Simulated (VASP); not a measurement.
# SiGe in VASP: a series of runs

The runs below take SiGe through single point, with PBE+D3(BJ).

Everything below comes from runs of VASP 6.6.1. Logs are shortened: lines on timing, memory, paths and dates and some standing lists are left out, and cuts for length are marked.

### 1 The cell of the first run

The cell holds a slab with vacuum, 4 atoms: a = 3.921 Å, b = 3.921 Å, c = 18.676 Å, α = 90.00°, β = 90.00°, γ = 120.00°.

### 2 Single point, PBE+D3(BJ)

Input file INCAR:

```
SYSTEM = SiGe
PREC = Accurate
ENCUT = 410
EDIFF = 1E-6
ISMEAR = 0
SIGMA = 0.1
LREAL = .FALSE.
LASPH = .TRUE.
NELM = 120
ALGO = Normal
ISIF = 2
LWAVE = .FALSE.
LCHARG = .FALSE.
LDIPOL = .TRUE.
IDIPOL = 3
DIPOL = 0.5 0.5 0.398
GGA = PE
IVDW = 12
NBANDS = 26
GGA_COMPAT = .FALSE.
NELMDL = -8
```

Input file KPOINTS:

```
regular mesh
0
G
  9 9 1
  0 0 0
```

Input file POSCAR:

```
SiGe
1.0
    3.9206516688      0.0000000000      0.0000000000
   -1.9603258344      3.3953839446      0.0000000000
    0.0000000000      0.0000000000     18.6760188852
Si Ge
2 2
Direct
    0.3333333333      0.6666666667      0.2724354411
    0.0000000000      1.0000000000      0.5555798026
    0.6666666667      0.3333333333      0.2409507094
    0.3333333333      0.6666666667      0.5240950709
```

Potentials or basis: VASP PAW PBE potentials, release 64 (Si, Ge_d).

On the command line:

```bash
cat potpaw_PBE.64/Si/POTCAR potpaw_PBE.64/Ge_d/POTCAR > POTCAR
mpirun -np 1 vasp_std > vasp.out
```

OUTCAR:

```text
SYSTEM = SiGe
   PREC = Accurate
   ENCUT = 410
   EDIFF = 1E-6
   ISMEAR = 0
   LREAL = .FALSE.
   LASPH = .TRUE.
   NELM = 120
   ISIF = 2
   GGA = PE
   IVDW = 12
   NELMDL = -8
 IVDW          = 12

 ion  position               nearest neighbor table
   1  0.333  0.667  0.272-   3 2.34   3 2.34   3 2.34
   2  0.000  0.000  0.556-   4 2.34   4 2.34   4 2.34
   3  0.667  0.333  0.241-   1 2.34   1 2.34   1 2.34
   4  0.333  0.667  0.524-   2 2.34   2 2.34   2 2.34

  LATTYP: Found a hexagonal cell.
 ALAT       =     3.9206516688
 C/A-ratio  =     4.7634986382

  Lattice vectors:

 A1 = (   3.9206516688,   0.0000000000,   0.0000000000)
 A2 = (  -1.9603258344,   3.3953839446,   0.0000000000)
 A3 = (   0.0000000000,   0.0000000000,  18.6760188852)

Analysis of symmetry for initial positions (statically):
=====================================================================
 Subroutine PRICEL returns:
 Original cell was already a primitive cell.

 Routine SETGRP: Setting up the symmetry group for a
 hexagonal supercell.

 Subroutine GETGRP returns: Found  6 space group operations
 (whereof  6 operations were pure point group operations)
 out of a pool of 24 trial point group operations.

The static configuration has the point symmetry C_3v.

Analysis of symmetry for dynamics (positions and initial velocities):
=====================================================================
 Subroutine PRICEL returns:
 Original cell was already a primitive cell.

 Routine SETGRP: Setting up the symmetry group for a
 hexagonal supercell.

 Subroutine GETGRP returns: Found  6 space group operations
 (whereof  6 operations were pure point group operations)
 out of a pool of 24 trial point group operations.

The dynamic configuration has the point symmetry C_3v.

 Subroutine INISYM returns: Found  6 space group operations
 (whereof  6 operations are pure point group operations),
 and found     1 'primitive' translations

----------------------------------------------------------------------------------------

                                     Primitive cell

  volume of cell :     248.6174

  direct lattice vectors                    reciprocal lattice vectors
     3.920651669  0.000000000  0.000000000     0.255059639  0.147258751  0.000000000
    -1.960325834  3.395383945  0.000000000     0.000000000  0.294517503  0.000000000
[... 81 lines left out ...]
   NFREE  =      0    steps in history (QN), initial steepest desc. (CG)
   ISIF   =      2    stress and relaxation
   ISYM   =      2    0-nonsym 1-usesym 2-fastsym
   POTIM  = 0.5000    time-step for ionic-motion
   TEBEG  =    0.0;   TEEND  =   0.0 temperature during run
   PSTRESS=    0.0 pullay stress
   NELECT =      36.0000    total number of electrons
   NUPDOWN=      -1.0000    fix difference up-down
   EMIN   =  10.00;   EMAX   =-10.00  energy-range for DOS
   EFERMI =   0.00;   METHOD = LEGACY
   ISMEAR =     0;   SIGMA  =   0.10  broadening in eV -4-tet -1-fermi 0-gaus
   EFERMI_NEDOS =   21; number of points for ismear=-14 and -15
   IALGO  =     38    algorithm
   IMIX   =      4    mixing-type and parameters
     AMIX     =   0.40;   BMIX     =  1.00
     AMIX_MAG =   1.60;   BMIX_MAG =  1.00
  volume/ion in A,a.u.               =      62.15       419.44
  Fermi-wavevector in a.u.,A,eV,Ry     =   0.859670  1.624541 10.055151  0.739033
  Thomas-Fermi vector in A             =   1.977060
   LORBIT       =      0    0 simple, 1 ext, 2 COOP (PROOUT), +10 PAW based schemes
   GGA     = PE    functional components
   LHFCALC =     F    Hartree Fock is set to
   AEXX    =    0.0000 exact exchange contribution
   IVDW    =    12    specifies the selected vdW correction
   LEPSILON=     F    determine dielectric tensor
   LRPA    =     F    only Hartree local field effects (RPA)
 non-spin polarized calculation
 Gauss-broadening in eV      SIGMA  =   0.10
  energy-cutoff  :      410.00
  volume of cell :      248.62
 maximum number of plane-waves:      4741
 NGX is ok and might be reduce to    28
   NGX = 13   NGY = 13   NGZ = 61

 dipolmoment           0.000000      0.000000     -0.006509 electrons x Angstroem

 number of electron      35.9999995 magnetization

 dipolmoment           0.000000      0.000000      0.008149 electrons x Angstroem

 Free energy of the ion-electron system (eV)
  ---------------------------------------------------
  ext. energy  EPLUGINS =         0.00000000
  ---------------------------------------------------
  free energy    TOTEN  =       -17.55393649 eV

  energy without entropy =      -17.55115733  energy(sigma->0) =      -17.55254691

 E-fermi :  -1.1507     XC(G=0):  -4.4272

 val. band max:       -1.1596881249   @ k =   0.3333   0.3333   0.0000
 cond. band min:      -1.1416439951   @ k =   0.3333   0.3333   0.0000
 fundamental gap:      0.0180441297
 Fermi energy:        -1.1506660897

 k-point     1 :       0.0000    0.0000    0.0000
  band No.  band energies     occupation
      1     -25.5497      2.00000
      2     -25.5491      2.00000
      3     -25.5179      2.00000
      4     -25.5179      2.00000
      5     -25.5168      2.00000
      6     -25.5168      2.00000
[... 337 lines left out ...]
     25       5.3163      0.00000
     26       5.3428      0.00000

------------------------ aborting loop because EDIFF is reached ----------------------------------------

 vacuum level on the upper side and lower side of the slab       (xc-potential included)        -0.100        -0.176

 Edisp (eV)   -0.80055

 E8    (eV) :    -0.3522

  FORCE on cell =-STRESS in cart. coord.  units (eV):
  Direction    XX          YY          ZZ          XY          YZ          ZX
  --------------------------------------------------------------------------------------
  -------------------------------------------------------------------------------------
  Total      -0.22522    -0.22522    -0.74910     0.00000     0.00000     0.00000
  in kB      -1.45140    -1.45140    -4.82743     0.00000     0.00000     0.00000
  external pressure =       -2.58 kB  Pullay stress =        0.00 kB

 VOLUME and BASIS-vectors are now :
 -----------------------------------------------------------------------------
  energy-cutoff  :      410.00
  volume of cell :      248.62
      direct lattice vectors                 reciprocal lattice vectors
     3.920651669  0.000000000  0.000000000     0.255059639  0.147258751  0.000000000
    -1.960325834  3.395383945  0.000000000     0.000000000  0.294517503  0.000000000
     0.000000000  0.000000000 18.676018885     0.000000000  0.000000000  0.053544602

 POSITION                                       TOTAL-FORCE (eV/Angst)
 -----------------------------------------------------------------------------------
     -0.00000      2.26359      5.08801         0.000000      0.000000      0.087135
      0.00000      0.00000     10.37602         0.000000     -0.000000     -0.035632
      1.96033      1.13179      4.50000        -0.000000      0.000000      0.036418
     -0.00000      2.26359      9.78801        -0.000000     -0.000000     -0.087922
 -----------------------------------------------------------------------------------
    total drift:                               -0.000002      0.000000      0.001439

  FREE ENERGIE OF THE ION-ELECTRON SYSTEM (eV)
  ---------------------------------------------------
  free  energy   TOTEN  =       -18.3544894628 eV

  energy  without entropy=      -18.3517102961  energy(sigma->0) =      -18.35309988

 vacuum level on the upper side and lower side of the slab         3.329         3.265
```

OSZICAR:

```text
N       E                     dE             d eps       ncg     rms          rms(c)
DAV:   1     0.219491599673E+03    0.21949E+03   -0.15943E+04   736   0.154E+03
DAV:   2     0.122737718232E+02   -0.20722E+03   -0.20083E+03   716   0.349E+02
DAV:   3    -0.168210466307E+02   -0.29095E+02   -0.28948E+02   886   0.127E+02
[... 15 lines left out ...]
DAV:  19    -0.175538452155E+02   -0.12227E-03   -0.42408E-06   560   0.795E-03    0.266E-03
DAV:  20    -0.175539155647E+02   -0.70349E-04   -0.26046E-06   574   0.569E-03    0.112E-03
DAV:  21    -0.175539321589E+02   -0.16594E-04   -0.77918E-07   566   0.303E-03    0.439E-04
DAV:  22    -0.175539359362E+02   -0.37773E-05   -0.15508E-07   526   0.168E-03    0.224E-04
DAV:  23    -0.175539364950E+02   -0.55879E-06   -0.31388E-08   560   0.834E-04
   1 F= -.18354489E+02 E0= -.18353100E+02  d E =-.277917E-02
```

Wall time 2.3 min (1 thread of Intel Xeon 8481C, shared host); peak memory 0.32 GiB.

Results:

```yaml
Free_energy: -18.3545 eV
Largest_force: 0.088 eV/Å
Band_gap_on_the_k_mesh: 0.02 eV
Dispersion_energy_per_atom: -0.200 eV
```

Forces on the atoms (eV/Å):
```
Si   0.000  0.000  0.087
Si   0.000  0.000 -0.036
Ge   0.000  0.000  0.036
Ge   0.000  0.000 -0.088
```

Levels at points of the mesh, in eV from the valence-band top:
| k point | band 16 | band 17 | band 18 | band 19 | band 20 | band 21 |
| --- | --- | --- | --- | --- | --- | --- |
| (0.00, 0.00, 0.00) | -0.79 | -0.78 | -0.78 | 1.28 | 1.29 | 2.09 |

Caveat: semilocal functionals underestimate gaps, and a narrow one can read as zero.

### 3 Single point, PBE+D3(BJ)

Input file INCAR:

```
PREC     = Accurate       # precision mode
ENCUT    = 410            # plane-wave cutoff, eV
EDIFF    = 1E-6           # SCF threshold, eV
ISMEAR   = 0              # smearing method
SIGMA    = 0.1            # smearing width, eV
LREAL    = F              # projectors in reciprocal space
LASPH    = T              # aspherical terms in the spheres
NELM     = 120            # most SCF steps
ALGO     = Normal         # electronic algorithm
ISIF     = 2              # what is computed and relaxed
LWAVE    = F              # write WAVECAR
LCHARG   = T              # write CHGCAR
LDIPOL   = T            
IDIPOL   = 3            
DIPOL    = 0.5 0.5 0.366
GGA      = PE             # functional
IVDW     = 12             # dispersion correction
LELF     = T              # ELF
LVHAR    = T            
LVACPOTAV= T            
NBANDS   = 26             # bands
GGA_COMPAT= F            
NELMDL   = -8
```

Input file KPOINTS:

```
Automatic mesh
0
Gamma
  9 9 1
```

Input file POSCAR:

```
SiGe
1.0
    3.9206516688      0.0000000000      0.0000000000
   -1.9603258344      3.3953839446      0.0000000000
    0.0000000000      0.0000000000     18.6760188852
Si Ge
2 2
Direct
    0.3333333333      0.6666666667      0.2724354411
    0.0000000000      1.0000000000      0.4913262801
    0.6666666667      0.3333333333      0.2409507094
    0.3333333333      0.6666666667      0.4598415484
```

Potentials or basis: VASP PAW PBE potentials, release 64 (Si, Ge_d).

On the command line:

```bash
cat potpaw_PBE.64/Si/POTCAR potpaw_PBE.64/Ge_d/POTCAR > POTCAR
mpirun -np 1 vasp_std > vasp.out
```

OUTCAR:

```text
PREC = Accurate
   ENCUT = 410
   EDIFF = 1E-6
   ISMEAR = 0
   LREAL = F
   LASPH = T
   NELM = 120
   ISIF = 2
   GGA = PE
   IVDW = 12
   NELMDL = -8
 IVDW          = 12

 ion  position               nearest neighbor table
   1  0.333  0.667  0.272-   3 2.34   3 2.34   3 2.34
   2  0.000  0.000  0.491-   4 2.34   4 2.34   4 2.34
   3  0.667  0.333  0.241-   1 2.34   1 2.34   1 2.34
   4  0.333  0.667  0.460-   2 2.34   2 2.34   2 2.34

  LATTYP: Found a hexagonal cell.
 ALAT       =     3.9206516688
 C/A-ratio  =     4.7634986382
[... 540 lines left out ...]
  --------------------------------------------------------------------------------------
  -------------------------------------------------------------------------------------
  Total      -0.10774    -0.10774    -1.57374    -0.00000     0.00000     0.00000
  in kB      -0.69433    -0.69433   -10.14175    -0.00000     0.00000     0.00000
  external pressure =       -3.84 kB  Pullay stress =        0.00 kB

 VOLUME and BASIS-vectors are now :
 -----------------------------------------------------------------------------
  energy-cutoff  :      410.00
  volume of cell :      248.62
      direct lattice vectors                 reciprocal lattice vectors
     3.920651669  0.000000000  0.000000000     0.255059639  0.147258751  0.000000000
    -1.960325834  3.395383945  0.000000000     0.000000000  0.294517503  0.000000000
     0.000000000  0.000000000 18.676018885     0.000000000  0.000000000  0.053544602

 POSITION                                       TOTAL-FORCE (eV/Angst)
 -----------------------------------------------------------------------------------
     -0.00000      2.26359      5.08801        -0.000000     -0.000000      0.441642
      0.00000      0.00000      9.17602        -0.000000     -0.000000      0.008568
      1.96033      1.13179      4.50000         0.000000      0.000000     -0.022958
     -0.00000      2.26359      8.58801        -0.000000     -0.000000     -0.427252
 -----------------------------------------------------------------------------------
    total drift:                               -0.000002      0.000000      0.002317

  FREE ENERGIE OF THE ION-ELECTRON SYSTEM (eV)
  ---------------------------------------------------
  free  energy   TOTEN  =       -18.6518291390 eV

  energy  without entropy=      -18.6490622334  energy(sigma->0) =      -18.65044569

 vacuum level on the upper side and lower side of the slab         3.444         3.343
```

It took 92 s on 1 thread of Intel Xeon 8481C, shared host; peak memory 0.32 GiB.

What came out:

```yaml
Free_energy: -18.6518 eV
Largest_force: 0.442 eV/Å
Band_gap_on_the_k_mesh: 0.02 eV
Dispersion_energy_per_atom: -0.236 eV
```

Forces on the atoms (eV/Å):
```
Si   0.000  0.000  0.442
Si   0.000  0.000  0.009
Ge   0.000  0.000 -0.023
Ge   0.000  0.000 -0.427
```

Caveat: semilocal functionals underestimate gaps, and a narrow one can read as zero.
